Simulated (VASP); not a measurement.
# ZnSe (F-43m) in VASP: further runs

Runs on ZnSe. Level: PBEsol. Tasks: elastic constants.

Program: VASP 6.6.1. These are calculated values, not measurements. Logs are shortened: lines on timing, memory, paths and dates and some standing lists are left out, and cuts for length are marked.

## Step 1: The cell of the first run

The structure is cubic, space group F-43m (No. 216). Conventional cell: a = 5.171 Å, b = 5.171 Å, c = 5.171 Å, α = 90.00°, β = 90.00°, γ = 90.00°. Zn (site symmetry -43m) has 4 Se at 2.24 Å within 3.0 Å. Se (site symmetry -43m) has 4 Zn at 2.24 Å within 3.0 Å.

## Step 2: Elastic constants, PBEsol

Contents of INCAR:

```
ALGO = Normal
EDIFF = 1E-8
ENCUT = 600
GGA = PS
IBRION = 6
ISIF = 3
ISMEAR = 0
LASPH = True
LCHARG = False
LREAL = False
LWAVE = False
NBANDS = 16
NELM = 80
NFREE = 2
NSW = 1
POTIM = 0.015
PREC = Accurate
SIGMA = 0.01
```

Contents of KPOINTS:

```
k-points
0
Gamma
  8 8 8
```

Contents of POSCAR:

```
ZnSe
1.0
    0.0000000000      2.5856521807      2.5856521807
    2.5856521807      0.0000000000      2.5856521807
    2.5856521807      2.5856521807      0.0000000000
Zn Se
1 1
Direct
    0.0000000000      0.0000000000      0.0000000000
    0.7500000000      0.7500000000      0.7500000000
```

Potentials or basis: VASP PAW PBE potentials, release 64 (Zn, Se).

Command:

```
$ cat potpaw_PBE.64/Zn/POTCAR potpaw_PBE.64/Se/POTCAR > POTCAR
$ mpirun -np 1 vasp_std > vasp.out
```

OUTCAR:

```text
EDIFF = 1E-8
   ENCUT = 600
   GGA = PS
   IBRION = 6
   ISIF = 3
   ISMEAR = 0
   LASPH = True
   LREAL = False
   NELM = 80
   NFREE = 2
   NSW = 1
   POTIM = 0.015
   PREC = Accurate

 ion  position               nearest neighbor table
   1  0.000  0.000  0.000-   2 2.24   2 2.24   2 2.24   2 2.24
   2  0.750  0.750  0.750-   1 2.24   1 2.24   1 2.24   1 2.24

  LATTYP: Found a face centered cubic cell.
 ALAT       =     5.1713043614

  Lattice vectors:

 A1 = (   0.0000000000,   2.5856521807,   2.5856521807)
 A2 = (   2.5856521807,   0.0000000000,   2.5856521807)
 A3 = (   2.5856521807,   2.5856521807,   0.0000000000)

Analysis of symmetry for initial positions (statically):
=====================================================================
 Subroutine PRICEL returns:
 Original cell was already a primitive cell.

 Routine SETGRP: Setting up the symmetry group for a
 face centered cubic supercell.

 Subroutine GETGRP returns: Found 24 space group operations
 (whereof 24 operations were pure point group operations)
 out of a pool of 48 trial point group operations.

The static configuration has the point symmetry T_d .

Analysis of symmetry for dynamics (positions and initial velocities):
=====================================================================
 Subroutine PRICEL returns:
 Original cell was already a primitive cell.

 Routine SETGRP: Setting up the symmetry group for a
 face centered cubic supercell.

 Subroutine GETGRP returns: Found 24 space group operations
 (whereof 24 operations were pure point group operations)
 out of a pool of 48 trial point group operations.

The dynamic configuration has the point symmetry T_d .

 Subroutine INISYM returns: Found 24 space group operations
 (whereof 24 operations are pure point group operations),
 and found     1 'primitive' translations

----------------------------------------------------------------------------------------

                                     Primitive cell

  volume of cell :      34.5733

  direct lattice vectors                    reciprocal lattice vectors
     0.000000000  2.585652181  2.585652181    -0.193374810  0.193374810  0.193374810
     2.585652181  0.000000000  2.585652181     0.193374810 -0.193374810  0.193374810
     2.585652181  2.585652181  0.000000000     0.193374810  0.193374810 -0.193374810

  length of vectors
     3.656664382  3.656664382  3.656664382     0.334934996  0.334934996  0.334934996

  position of ions in fractional coordinates (direct lattice)
     0.000000000  0.000000000  0.000000000
     0.750000000  0.750000000  0.750000000

  ion indices of the primitive-cell ions
   primitive index   ion index
                 1           1
                 2           2

----------------------------------------------------------------------------------------

 KPOINTS: k-points

Automatic generation of k-mesh.
 Grid dimensions read from file:
 generate k-points for:    8    8    8

 Generating k-lattice:

[... 102 lines left out ...]

 number of electron      18.0000012 magnetization

 Free energy of the ion-electron system (eV)
  ---------------------------------------------------
  ext. energy  EPLUGINS =         0.00000000
  ---------------------------------------------------
  free energy    TOTEN  =        -5.99753204 eV

  energy without entropy =       -5.99753204  energy(sigma->0) =       -5.99753204

------------------------ aborting loop because EDIFF is reached ----------------------------------------

  FORCE on cell =-STRESS in cart. coord.  units (eV):
  Direction    XX          YY          ZZ          XY          YZ          ZX
  --------------------------------------------------------------------------------------
  -------------------------------------------------------------------------------------
  Total        6.6133941      6.6133941      6.6133941      0.0000000     -0.0000000     -0.0000000
  in kB      306.4747380    306.4747380    306.4747380      0.0000000     -0.0000000     -0.0000000
  external PRESSURE =     306.4747380 kB  Pullay stress =       0.0000000 kB
[... 89 lines left out ...]
  FREE ENERGIE OF THE ION-ELECTRON SYSTEM (eV)
  ---------------------------------------------------
  free  energy   TOTEN  =        -5.8935332301 eV

  energy  without entropy=       -5.8935332301  energy(sigma->0) =       -5.89353323

[... ionic steps 4 to 14 ...]

--------------------------------------- Ionic step       15  -------------------------------------------

 number of electron      18.0000005 magnetization

------------------------ aborting loop because EDIFF is reached ----------------------------------------
[... 67 lines left out ...]
--------------------------------------- Ionic step       17  -------------------------------------------

 number of electron      18.0000011 magnetization

 Free energy of the ion-electron system (eV)
  ---------------------------------------------------
  ext. energy  EPLUGINS =         0.00000000
  ---------------------------------------------------
  free energy    TOTEN  =        -5.99606146 eV

  energy without entropy =       -5.99606146  energy(sigma->0) =       -5.99606146

 E-fermi :   4.4022     XC(G=0): -10.8334

 val. band max:        4.2965001900   @ k =   0.0000   0.0000   0.0000
 cond. band min:       6.3496816554   @ k =   0.0000   0.5000   0.5000
 fundamental gap:      2.0531814655
 Fermi energy:         4.4022097951

 k-point     1 :       0.0000    0.0000    0.0000
  band No.  band energies     occupation
      1     -11.2129      2.00000
      2      -3.7392      2.00000
      3      -3.7236      2.00000
      4      -3.7077      2.00000
      5      -3.0555      2.00000
      6      -3.0552      2.00000
[... 433 lines left out ...]
      3      -3.5126      2.00000
      4      -3.2006      2.00000
      5      -3.0482      2.00000
      6      -2.7048      2.00000
[... 8 lines left out ...]
     15      17.7516      0.00000
     16      19.1799      0.00000

 [... further k-points ...]

------------------------ aborting loop because EDIFF is reached ----------------------------------------

  FORCE on cell =-STRESS in cart. coord.  units (eV):
  Direction    XX          YY          ZZ          XY          YZ          ZX
  --------------------------------------------------------------------------------------
  -------------------------------------------------------------------------------------
  Total        6.6126406      6.6183255      6.6183255      0.0000000     -0.2806066      0.0000000
  in kB      306.4398185    306.7032627    306.7032627      0.0000000    -13.0037344      0.0000000
  external PRESSURE =     306.6154480 kB  Pullay stress =       0.0000000 kB
[... 17 lines left out ...]
  FREE ENERGIE OF THE ION-ELECTRON SYSTEM (eV)
  ---------------------------------------------------
  free  energy   TOTEN  =        -5.9960614626 eV

  energy  without entropy=       -5.9960614626  energy(sigma->0) =       -5.99606146

 INTERNAL STRAIN TENSORS FROM STRAINED CELLS
 ============================================

 INTERNAL STRAIN TENSOR FOR ION    1 for displacements in x,y,z  (eV/Angst):
          X           Y           Z          XY          YZ          ZX
  --------------------------------------------------------------------------------
  x     0.00000    -0.00000    -0.00000    -0.00000   -18.70679    -0.00000
  y    -0.00000    -0.00000    -0.00000     0.00000     0.00000   -18.70682
  z    -0.00000    -0.00000     0.00000   -18.70687     0.00000    -0.00000

 INTERNAL STRAIN TENSORS FROM DISPLACED ATOMS
 ============================================

 INTERNAL STRAIN TENSOR FOR ION    1 for displacements in x,y,z  (eV/Angst):
          X           Y           Z          XY          YZ          ZX
  --------------------------------------------------------------------------------
  x    -0.00000    -0.00000    -0.00000     0.00000   -18.70540     0.00000
  y    -0.00000    -0.00000    -0.00000     0.00000     0.00000   -18.70540
  z    -0.00000    -0.00000    -0.00000   -18.70540     0.00000     0.00000

 INTERNAL STRAIN TENSOR FOR ION    2 for displacements in x,y,z  (eV/Angst):
          X           Y           Z          XY          YZ          ZX
  --------------------------------------------------------------------------------
  x     0.00000    -0.00000    -0.00000     0.00000    18.70286     0.00000
  y    -0.00000     0.00000    -0.00000     0.00000     0.00000    18.70286
  z    -0.00000    -0.00000     0.00000    18.70286     0.00000     0.00000

 Eigenvectors and eigenvalues of the dynamical matrix
 ----------------------------------------------------

   1 f  =    9.454510 THz    59.404436 2PiTHz  315.368493 cm-1    39.100692 meV
             X         Y         Z           dx          dy          dz
      0.000000  0.000000  0.000000     0.000000    0.098247    0.733393
      3.878478  3.878478  3.878478     0.000000   -0.089315   -0.666713
[... 21 lines left out ...]
   6 f/i=    0.004875 THz     0.030630 2PiTHz    0.162610 cm-1     0.020161 meV
             X         Y         Z           dx          dy          dz
      0.000000  0.000000  0.000000     0.000000   -0.323046   -0.590020
      3.878478  3.878478  3.878478    -0.000000   -0.355355   -0.649030

--------------------------------------------------------------------------------------------------------

 ELASTIC MODULI CONTR FROM IONIC RELAXATION (kBar)
 Direction    XX          YY          ZZ          XY          YZ          ZX
 --------------------------------------------------------------------------------
 XX          -0.0000     -0.0000     -0.0000     -0.0000     -0.0000     -0.0000
 YY          -0.0000     -0.0000     -0.0000     -0.0000     -0.0000     -0.0000
 ZZ          -0.0000     -0.0000     -0.0000     -0.0000     -0.0000     -0.0000
 XY          -0.0000     -0.0000     -0.0000  -1239.3937     -0.0000      0.0000
 YZ          -0.0000     -0.0000     -0.0000     -0.0000  -1239.3937     -0.0000
 ZX          -0.0000     -0.0000     -0.0000      0.0000     -0.0000  -1239.3937
 --------------------------------------------------------------------------------

 TOTAL ELASTIC MODULI (kBar)
 Direction    XX          YY          ZZ          XY          YZ          ZX
 --------------------------------------------------------------------------------
 XX        1662.2650   1521.5764   1521.5764     -0.0000     -0.0000     -0.0000
 YY        1521.5764   1662.2650   1521.5764      0.0000     -0.0000      0.0000
 ZZ        1521.5764   1521.5764   1662.2650     -0.0000      0.0000     -0.0000
 XY          -0.0000      0.0000     -0.0000    248.7903     -0.0000      0.0000
 YZ          -0.0000     -0.0000      0.0000     -0.0000    248.7903     -0.0000
 ZX          -0.0000      0.0000     -0.0000      0.0000     -0.0000    248.7903
 --------------------------------------------------------------------------------
```

Run time: 15 min. Hardware: 1 thread of Intel Xeon 8259CL, shared host; peak memory 0.32 GiB.

Results:

* Elastic constants C11, C12, C44: 197, 183, 25 GPa
* Voigt bulk modulus: 187 GPa
* Highest phonon frequency at Γ, LO-TO splitting left out: 315 cm⁻¹

Phonon frequencies in cm⁻¹ (negative: imaginary):
| q point | frequencies |
| --- | --- |
| (0.000, 0.000, 0.000) | 0 0 0 315 315 315 |

Elastic tensor in Voigt notation (GPa, in the Cartesian axes of the cell as first typed):
```
197 183 183   0   0   0
183 197 183   0   0   0
183 183 197   0   0   0
  0   0   0  25   0   0
  0   0   0   0  25   0
  0   0   0   0   0  25
```

Clamped-ion elastic tensor (GPa):
```
197 183 183   0   0   0
183 197 183   0   0   0
183 183 197   0   0   0
  0   0   0 149   0   0
  0   0   0   0 149   0
  0   0   0   0   0 149
```

On the elastic constants: the cell is under a pressure of 30.6 GPa, the mean of the first three numbers on the first "in kB" line of OUTCAR. VASP's IBRION = 6 tables leave the pressure out of the nine constants of the upper-left block (C11, C12, …, C33). This is a convention, and it matters only for a stressed cell: the moduli and the test of stability need the slopes of stress against strain, which include it. So 30.6 GPa was added to those nine, and the others, such as C44, are unchanged. That makes C11 197 GPa in place of 166, and the Voigt bulk modulus 187 GPa in place of 157. The table in the OUTCAR excerpt is as VASP printed it.

Caveat: the cell is under stress, which shifts elastic constants; the PAW data sets were made with another functional, which shifts forces and pressure a little.

## Step 3: Elastic constants, PBEsol

Contents of INCAR:

```
SYSTEM = ZnSe
PREC     = Accurate       ! precision mode
ENCUT    = 600            ! plane-wave cutoff, eV
EDIFF    = 1E-8           ! SCF threshold, eV
ISMEAR   = 0              ! smearing method
SIGMA    = 0.01           ! smearing width, eV
LREAL    = .False.        ! projectors in reciprocal space
LASPH    = .True.         ! aspherical terms in the spheres
NELM     = 60             ! most SCF steps
ALGO     = Normal         ! electronic algorithm
ISIF     = 3              ! what is computed and relaxed
LWAVE    = .False.        ! write WAVECAR
LCHARG   = .False.        ! write CHGCAR
GGA      = PS             ! functional
NBANDS   = 16             ! bands
IBRION   = 6              ! ionic algorithm
NFREE    = 2            
POTIM    = 0.015          ! step
NSW      = 1              ! ionic steps
```

Contents of KPOINTS:

```
Automatic mesh
0
Gamma
  8 8 8
  0 0 0
```

POSCAR is that of step 2.

Potentials or basis: VASP PAW PBE potentials, release 64 (Zn, Se).

Command:

```
$ cat potpaw_PBE.64/Zn/POTCAR potpaw_PBE.64/Se/POTCAR > POTCAR
$ mpirun -np 1 vasp_std > vasp.out
```

Wall time 14 min (1 thread of Intel Xeon 8259CL, shared host); peak memory 0.32 GiB.

Results (log left out):

```yaml
Elastic_constants_C11_C12_C44: 197, 183, 25 GPa
Voigt_bulk_modulus: 187 GPa
Highest_phonon_frequency_at_Γ_LO-TO_splitting_left_out: 315 cm⁻¹
```

Phonon frequencies in cm⁻¹ (negative: imaginary):
| q point | frequencies |
| --- | --- |
| (0.000, 0.000, 0.000) | 0 0 0 315 315 315 |

Elastic tensor in Voigt notation (GPa, in the Cartesian axes of the cell as first typed):
```
197 183 183   0   0   0
183 197 183   0   0   0
183 183 197   0   0   0
  0   0   0  25   0   0
  0   0   0   0  25   0
  0   0   0   0   0  25
```

Clamped-ion elastic tensor (GPa):
```
197 183 183   0   0   0
183 197 183   0   0   0
183 183 197   0   0   0
  0   0   0 149   0   0
  0   0   0   0 149   0
  0   0   0   0   0 149
```

On the elastic constants: here the cell is under a pressure of 30.6 GPa, so 30.6 GPa was added to the nine constants of the upper-left block (C11, C12, …, C33). That makes C11 197 GPa in place of 166, and the Voigt bulk modulus 187 GPa in place of 157.

Caveat: the cell is under stress, which shifts elastic constants; the PAW data sets were made with another functional, which shifts forces and pressure a little.

## Step 4: Elastic constants, PBEsol

This run uses another cell than the first one, of 22.34 Å³/atom.

Contents of INCAR:

```
SYSTEM = ZnSe
ALGO = Normal
EDIFF = 1E-8
ENCUT = 600
GGA = PS
IBRION = 6
ISIF = 3
ISMEAR = 0
LASPH = .TRUE.
LCHARG = .FALSE.
LREAL = .FALSE.
LWAVE = .FALSE.
NELM = 100
NFREE = 2
NSW = 1
POTIM = 0.015
PREC = Accurate
SIGMA = 0.01
```

Contents of KPOINTS:

```
k-points
0
G
  8 8 8
  0 0 0
```

Contents of POSCAR:

```
ZnSe
1.0
    0.0000000000      2.8165937352      2.8165937352
    2.8165937352      0.0000000000      2.8165937352
    2.8165937352      2.8165937352      0.0000000000
Zn Se
1 1
Direct
    0.0000000000      0.0000000000      0.0000000000
    0.7500000000      0.7500000000      0.7500000000
```

Command:

```
$ cat potpaw_PBE.64/Zn/POTCAR potpaw_PBE.64/Se/POTCAR > POTCAR
$ mpirun -np 1 vasp_std > vasp.out
```

Run time: 9.2 min. Hardware: 1 thread of Intel Xeon 8259CL, shared host; peak memory 0.35 GiB.

It converged, with:

```yaml
Elastic_constants_C11_C12_C44: 90, 54, 39 GPa
Voigt_bulk_modulus: 66 GPa
Highest_phonon_frequency_at_Γ_LO-TO_splitting_left_out: 210 cm⁻¹
```

Phonon frequencies in cm⁻¹ (negative: imaginary):
| q point | frequencies |
| --- | --- |
| (0.000, 0.000, 0.000) | 0 0 0 210 210 210 |

Elastic tensor in Voigt notation (GPa, in the Cartesian axes of the cell as first typed):
```
90 54 54  0  0  0
54 90 54  0  0  0
54 54 90  0  0  0
 0  0  0 39  0  0
 0  0  0  0 39  0
 0  0  0  0  0 39
```

Clamped-ion elastic tensor (GPa):
```
90 54 54  0  0  0
54 90 54  0  0  0
54 54 90  0  0  0
 0  0  0 61  0  0
 0  0  0  0 61  0
 0  0  0  0  0 61
```

On the elastic constants: here the cell is under a pressure of 0.26 GPa, so 0.26 GPa was added to the nine constants of the upper-left block (C11, C12, …, C33). That makes C11 90 GPa in place of 89.

Caveat: the PAW data sets were made with another functional, which shifts forces and pressure a little.

## Step 5: Elastic constants, PBEsol

This run uses another cell than the first one, of 22.34 Å³/atom.

Contents of INCAR:

```
ALGO = Normal
EDIFF = 1E-8
ENCUT = 600
GGA = PS
IBRION = 6
ISIF = 3
ISMEAR = 0
LASPH = T
LCHARG = F
LREAL = F
LWAVE = F
NBANDS = 16
NELM = 60
NFREE = 2
NSW = 1
POTIM = 0.015
PREC = Accurate
SIGMA = 0.01
```

Contents of KPOINTS:

```
k-points
0
Gamma
  8 8 8
```

POSCAR is that of step 4.

Command:

```
$ cat potpaw_PBE.64/Zn/POTCAR potpaw_PBE.64/Se/POTCAR > POTCAR
$ mpirun -np 1 vasp_std > vasp.out
```

Wall time 11 min (1 thread of Intel Xeon 8259CL, shared host); peak memory 0.37 GiB.

Results (log left out):

* Elastic constants C11, C12, C44: 90, 54, 39 GPa
* Voigt bulk modulus: 66 GPa
* Highest phonon frequency at Γ, LO-TO splitting left out: 210 cm⁻¹

Phonon frequencies in cm⁻¹ (negative: imaginary):
| q point | frequencies |
| --- | --- |
| (0.000, 0.000, 0.000) | 0 0 0 210 210 210 |

Elastic tensor in Voigt notation (GPa, in the Cartesian axes of the cell as first typed):
```
90 54 54  0  0  0
54 90 54  0  0  0
54 54 90  0  0  0
 0  0  0 39  0  0
 0  0  0  0 39  0
 0  0  0  0  0 39
```

Clamped-ion elastic tensor (GPa):
```
90 54 54  0  0  0
54 90 54  0  0  0
54 54 90  0  0  0
 0  0  0 61  0  0
 0  0  0  0 61  0
 0  0  0  0  0 61
```

Caveat: the PAW data sets were made with another functional, which shifts forces and pressure a little.
